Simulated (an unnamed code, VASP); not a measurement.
**Hf4F3 in VASP and in the unnamed code**

```
Hf F
1.0
     3.18040    0.00000    0.00000
    -1.59020    2.75431    0.00000
     0.00000    0.00000   14.09445
Hf F
4 3
Cartesian
  1.5902 0.9181 12.2781
  0.0000 1.8362 1.8163
  1.5902 0.9181 4.2047
  0.0000 1.8362 9.8898
  0.0000 0.0000 0.0000
  0.0000 1.8362 5.5995
  1.5902 0.9181 8.4950
```

Alike in both runs: task single point; functional PBE; k mesh 6 × 6 × 2; occupations gaussian, width 0.2 eV; no spin polarisation.

```csv
,VASP,unnamed code
version,VASP 6.6.1,unnamed code
potentials or method,"VASP PAW PBE potentials, release 64 (Hf_pv, F)","scalar-relativistic, plane waves, PAW"
plane-wave cutoff (eV),520,420
valence electrons in the cell,61,125
```

The unnamed code gave:

| Item | Value |
| --- | --- |
| gap on the k mesh at the Fermi level (eV) | none |
| pressure (GPa) | -0.2 |
| traceless stress, the component that is largest in VASP (GPa) | -0.11 |
| rms of the force components (eV/Å) | 0.028 |

Problem. Which values does VASP return?

Solution. gap on the k mesh at the Fermi level (eV): none; pressure (GPa): -1.3; traceless stress, the component that is largest in VASP (GPa): -0.27; rms of the force components (eV/Å): 0.046.

Atom by atom the forces differ by 0.045 eV/Å (rms over components). A gap of «none» marks a metal or a gap that the smearing closes. The functional is the same, so the differences come from potentials, cutoffs and numerics. VASP's potentials hold 61 valence electrons a cell and the unnamed code's 125, so a difference there can come from the potentials and not from the codes.

The k mesh is coarse, so the values compare programs but aren't converged. Spin-orbit coupling is off throughout.

How long it took:

|  | VASP | unnamed code |
| --- | --- | --- |
| wall time | not given | 2.5 s |
| run on | 1 core | 1 thread |
| processor | Intel Xeon 6975P-C (Granite Rapids) | AMD EPYC 9R45 (Zen 5) |
| launch command | `mpirun -np 1 vasp_std > vasp.out` | `dft run input.yaml --threads 1 --pin off --max-ram 2560MiB --backend cpu --events-out ev --progress --plain --runs-dir out` |

Each run was timed once on a host shared with other jobs, which can slow it. A time includes anything else that the run computed. The unnamed code was a development build. These times show the scale of the cost.
